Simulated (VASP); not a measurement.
# Na (P6_3/mmc) in VASP: notebook, part 2 of 2

VASP 6.6.1. The steps go on from the part before.

### Step 4. Single point, RPBE (36.38 Å³/atom)

This run uses another cell than the first one, of 36.38 Å³/atom.

Input file INCAR:

```
PREC = Accurate
ENCUT = 520
EDIFF = 1E-6
ISMEAR = -1
SIGMA = 0.1
LREAL = False
LASPH = True
NELM = 60
ALGO = Normal
ISIF = 2
LWAVE = False
LCHARG = False
GGA = RP
NBANDS = 14
```

Input file KPOINTS:

```
regular mesh
0
Gamma
  11 11 6
```

Input file POSCAR:

```
Na
1.0
    3.7192778343      0.0000000000      0.0000000000
   -1.8596389172      3.2209890883      0.0000000000
    0.0000000000      0.0000000000      6.0739005457
Na
2
Direct
    0.3333333333      0.6666666667      0.2500000000
    0.6666666667      0.3333333333      0.7500000000
```

Potentials or basis: VASP PAW PBE potentials, release 64 (Na_pv).

The run is started by

```sh
cat potpaw_PBE.64/Na_pv/POTCAR > POTCAR
mpirun -np 1 vasp_std > vasp.out
```

OUTCAR:

```text
PREC = Accurate
   ENCUT = 520
   EDIFF = 1E-6
   ISMEAR = -1
   LREAL = False
   LASPH = True
   NELM = 60
   ISIF = 2
   GGA = RP

 ion  position               nearest neighbor table
   1  0.333  0.667  0.250-
   2  0.667  0.333  0.750-

  LATTYP: Found a hexagonal cell.
 ALAT       =     3.7192778343
 C/A-ratio  =     1.6330859958

  Lattice vectors:

 A1 = (   3.7192778343,   0.0000000000,   0.0000000000)
[... 592 lines left out ...]
     14      10.5209      0.00000

 [... further k-points ...]

------------------------ aborting loop because EDIFF is reached ----------------------------------------

  FORCE on cell =-STRESS in cart. coord.  units (eV):
  Direction    XX          YY          ZZ          XY          YZ          ZX
  --------------------------------------------------------------------------------------
  -------------------------------------------------------------------------------------
  Total        0.3070100      0.3070100      0.3804765     -0.0000000     -0.0000000      0.0000000
  in kB        6.7600128      6.7600128      8.3776623     -0.0000000     -0.0000000      0.0000000
  external PRESSURE =       7.2992293 kB  Pullay stress =       0.0000000 kB

 VOLUME and BASIS-vectors are now :
 -----------------------------------------------------------------------------
  energy-cutoff  :      520.00
  volume of cell :       72.76
      direct lattice vectors                 reciprocal lattice vectors
     3.719277834  0.000000000  0.000000000     0.268869400  0.155231821  0.000000000
    -1.859638917  3.220989088  0.000000000     0.000000000  0.310463641  0.000000000
     0.000000000  0.000000000  6.073900546     0.000000000  0.000000000  0.164638850

 POSITION                                       TOTAL-FORCE (eV/Angst)
 -----------------------------------------------------------------------------------
     -0.00000      2.14733      1.51848        -0.000000     -0.000000      0.000000
      1.85964      1.07366      4.55543         0.000000      0.000000      0.000000
 -----------------------------------------------------------------------------------
    total drift:                                0.000000     -0.000000      0.000000

  FREE ENERGIE OF THE ION-ELECTRON SYSTEM (eV)
  ---------------------------------------------------
  free  energy   TOTEN  =        -2.3913864812 eV

  energy  without entropy=       -2.3562941326  energy(sigma->0) =       -2.37384031
```

OSZICAR:

```text
N       E                     dE             d eps       ncg     rms          rms(c)
DAV:   1     0.101563164390E+03    0.10156E+03   -0.76386E+03  1792   0.972E+02
DAV:   2     0.169315305577E+01   -0.99870E+02   -0.98778E+02  1876   0.281E+02
DAV:   3    -0.233402796116E+01   -0.40272E+01   -0.40226E+01  2356   0.639E+01
DAV:   4    -0.239017082103E+01   -0.56143E-01   -0.56141E-01  1984   0.816E+00
DAV:   5    -0.239143226602E+01   -0.12614E-02   -0.12614E-02  2278   0.124E+00    0.340E-01
DAV:   6    -0.239174143789E+01   -0.30917E-03   -0.88587E-04  2050   0.418E-01    0.221E-01
DAV:   7    -0.239140320563E+01    0.33823E-03   -0.13415E-03  1960   0.499E-01    0.187E-02
DAV:   8    -0.239138665832E+01    0.16547E-04   -0.58038E-05  2338   0.122E-01    0.312E-03
DAV:   9    -0.239138648119E+01    0.17713E-06   -0.11263E-06  1362   0.121E-02
   1 F= -.23913865E+01 E0= -.23738403E+01  d E =-.350923E-01
```

Run time: 33 s. Hardware: 1 thread of Oxide Virtual Turin-like, shared host; peak memory 0.17 GiB.

Results:

| Item | Value |
| --- | --- |
| Free energy | -2.3914 eV |
| Pressure | 0.7 GPa |
| Band gap on the k mesh | zero (bands 7 and 8 overlap by 4.05 eV) |

Caveat: the PAW data sets were made with another functional, which shifts forces and pressure a little.

### Step 5. Single point, RPBE (37.96 Å³/atom)

This run uses another cell than the first one, of 37.96 Å³/atom.

Input file INCAR:

```
SYSTEM = Na
PREC = Accurate
ENCUT = 520
EDIFF = 1E-6
ISMEAR = -1
SIGMA = 0.1
LREAL = .False.
LASPH = .True.
NELM = 100
ALGO = Normal
ISIF = 2
LWAVE = .False.
LCHARG = .False.
GGA = RP
NBANDS = 14
```

Input file KPOINTS:

```
regular mesh
0
Gamma
  11 11 6
  0 0 0
```

Input file POSCAR:

```
Na
1.0
    3.7724175543      0.0000000000      0.0000000000
   -1.8862087771      3.2670094357      0.0000000000
    0.0000000000      0.0000000000      6.1606822782
Na
2
Direct
    0.3333333333      0.6666666667      0.2500000000
    0.6666666667      0.3333333333      0.7500000000
```

Potentials or basis: VASP PAW PBE potentials, release 64 (Na_pv).

The run is started by

```sh
cat potpaw_PBE.64/Na_pv/POTCAR > POTCAR
mpirun -np 1 vasp_std > vasp.out
```

OUTCAR:

```text
SYSTEM = Na
   PREC = Accurate
   ENCUT = 520
   EDIFF = 1E-6
   ISMEAR = -1
   LREAL = .False.
   LASPH = .True.
   NELM = 100
   ISIF = 2
   GGA = RP

 ion  position               nearest neighbor table
   1  0.333  0.667  0.250-
   2  0.667  0.333  0.750-

  LATTYP: Found a hexagonal cell.
 ALAT       =     3.7724175543
 C/A-ratio  =     1.6330859958

  Lattice vectors:

 A1 = (   3.7724175543,   0.0000000000,   0.0000000000)
 A2 = (  -1.8862087771,   3.2670094357,   0.0000000000)
 A3 = (   0.0000000000,   0.0000000000,   6.1606822782)

Analysis of symmetry for initial positions (statically):
=====================================================================
 Subroutine PRICEL returns:
 Original cell was already a primitive cell.

 Routine SETGRP: Setting up the symmetry group for a
 hexagonal supercell.

 Subroutine GETGRP returns: Found 24 space group operations
 (whereof 12 operations were pure point group operations)
 out of a pool of 24 trial point group operations.

The static configuration has the point symmetry D_3d.
[... 174 lines left out ...]
      3     -24.5419      2.00000
      4     -24.5375      2.00000
      5     -24.5375      2.00000
      6     -24.5370      2.00000
      7      -2.8507      2.00000
      8       0.9027      0.01149
      9       1.3410      0.00014
     10      10.2246      0.00000
     11      10.2246      0.00000
     12      10.6084      0.00000
     13      10.6084      0.00000
     14      10.6937      0.00000
[... 377 lines left out ...]
      1     -24.5626      2.00000
      2     -24.5515      2.00000
      3     -24.5503      2.00000
      4     -24.5450      2.00000
      5     -24.5406      2.00000
      6     -24.5398      2.00000
      7      -1.9032      2.00000
      8       0.7059      0.07943
      9       3.2614      0.00000
     10       5.6211      0.00000
     11       6.8128      0.00000
     12       8.1137      0.00000
     13       9.1925      0.00000
     14      10.1480      0.00000

 [... further k-points ...]

------------------------ aborting loop because EDIFF is reached ----------------------------------------

  FORCE on cell =-STRESS in cart. coord.  units (eV):
  Direction    XX          YY          ZZ          XY          YZ          ZX
  --------------------------------------------------------------------------------------
  -------------------------------------------------------------------------------------
  Total        0.1457828      0.1457828      0.2148457      0.0000000      0.0000000      0.0000000
  in kB        3.0762232      3.0762232      4.5335482      0.0000000      0.0000000      0.0000000
  external PRESSURE =       3.5619982 kB  Pullay stress =       0.0000000 kB

 VOLUME and BASIS-vectors are now :
 -----------------------------------------------------------------------------
  energy-cutoff  :      520.00
  volume of cell :       75.93
      direct lattice vectors                 reciprocal lattice vectors
     3.772417554  0.000000000  0.000000000     0.265082003  0.153045166  0.000000000
    -1.886208777  3.267009436  0.000000000     0.000000000  0.306090331  0.000000000
     0.000000000  0.000000000  6.160682278     0.000000000  0.000000000  0.162319684

 POSITION                                       TOTAL-FORCE (eV/Angst)
 -----------------------------------------------------------------------------------
     -0.00000      2.17801      1.54017         0.000000     -0.000000      0.000000
      1.88621      1.08900      4.62051        -0.000000      0.000000     -0.000000
 -----------------------------------------------------------------------------------
    total drift:                               -0.000000      0.000000      0.000000

  FREE ENERGIE OF THE ION-ELECTRON SYSTEM (eV)
  ---------------------------------------------------
  free  energy   TOTEN  =        -2.4017410876 eV

  energy  without entropy=       -2.3660090658  energy(sigma->0) =       -2.38387508
```

stdout:

```text
POSCAR found type information on POSCAR Na
 POSCAR found :  1 types and       2 ions
 scaLAPACK will be used
 -----------------------------------------------------------------------------
|                                                                             |
|                                                                             |
|     You enforced a specific xc type in the INCAR file but a different       |
|     I HOPE YOU KNOW WHAT YOU ARE DOING!                                     |
|                                                                             |
 -----------------------------------------------------------------------------

 LDA part: xc-table for (Slater+PW92), standard interpolation
 POSCAR, INCAR and KPOINTS ok, starting setup
 FFT: planning ... GRIDC
 FFT: planning ... GRID_SOFT
 FFT: planning ... GRID
 WAVECAR not read
 entering main loop
```

Run time: 36 s. Hardware: 1 thread of Oxide Virtual Turin-like, shared host; peak memory 0.17 GiB.

Results:

```
Free energy            : -2.4017 eV
Pressure               : 0.4 GPa
Band gap on the k mesh : zero (bands 7 and 8 overlap by 3.96 eV)
```

Caveat: the PAW data sets were made with another functional, which shifts forces and pressure a little.

### Step 6. Single point, RPBE (39.55 Å³/atom)

Input file INCAR:

```
PREC = Accurate
ENCUT = 520
EDIFF = 1E-7
ISMEAR = -1
SIGMA = 0.1
LREAL = False
LASPH = True
NELM = 60
ALGO = Normal
ISIF = 2
LWAVE = False
LCHARG = False
GGA = RP
NBANDS = 14
```

Input file KPOINTS:

```
Automatic mesh
0
Gamma
  11 11 6
```

Input file POSCAR:

```
Na
1.0
    3.8241009295      0.0000000000      0.0000000000
   -1.9120504647      3.3117685516      0.0000000000
    0.0000000000      0.0000000000      6.2450856744
Na
2
Direct
    0.3333333333      0.6666666667      0.2500000000
    0.6666666667      0.3333333333      0.7500000000
```

Potentials or basis: VASP PAW PBE potentials, release 64 (Na_pv).

The run is started by

```sh
cat potpaw_PBE.64/Na_pv/POTCAR > POTCAR
mpirun -np 1 vasp_std > vasp.out
```

Run time: 40 s. Hardware: 1 thread of Oxide Virtual Turin-like, shared host; peak memory 0.17 GiB.

The run converged. Its results:

```yaml
Free_energy: -2.4053 eV
Pressure: 0.0 GPa
Band_gap_on_the_k_mesh: zero (bands 7 and 8 overlap by 3.87 eV)
```

Stress tensor (GPa, compression positive):
```
-0.03  0.00  0.00
 0.00 -0.03  0.00
 0.00  0.00  0.10
```

Levels at points of the mesh, in eV from the Fermi level:
```
           k point  band 4  band 5  band 6  band 7  band 8  band 9  band 10  band 11
(0.00, 0.00, 0.00)  -24.96  -24.96  -24.96   -3.15    0.51    0.91     9.61     9.61
(0.00, 0.00, 0.50)  -24.96  -24.96  -24.96   -2.17   -2.17    5.30     5.30    10.19
```

Caveat: the PAW data sets were made with another functional, which shifts forces and pressure a little.

### Step 7. Overview

| cell | k mesh | gap on the mesh (eV) | pressure (GPa) |
| --- | --- | --- | --- |
| a = 3.824, b = 3.824, c = 6.245 Å, angles 90.0, 90.0, 120.0°, 2 atoms | 10 × 10 × 5 | none | 0.0 |
| a = 3.665, b = 3.665, c = 5.985 Å, angles 90.0, 90.0, 120.0°, 2 atoms | 11 × 11 × 6 | none | 1.2 |
| a = 3.719, b = 3.719, c = 6.074 Å, angles 90.0, 90.0, 120.0°, 2 atoms | 11 × 11 × 6 | none | 0.7 |
| a = 3.772, b = 3.772, c = 6.161 Å, angles 90.0, 90.0, 120.0°, 2 atoms | 11 × 11 × 6 | none | 0.4 |
| a = 3.824, b = 3.824, c = 6.245 Å, angles 90.0, 90.0, 120.0°, 2 atoms | 11 × 11 × 6 | none | 0.0 |

Alike in all rows: task single point; level RPBE; potentials or basis VASP PAW PBE potentials, release 64 (Na_pv); no spin polarisation; cutoff (eV) 520; smearing fermi-dirac 0.1 eV.

Caveats: the PAW data sets were made with another functional, which shifts forces and pressure a little.

Absolute energies hang on the potentials; compare differences alone.
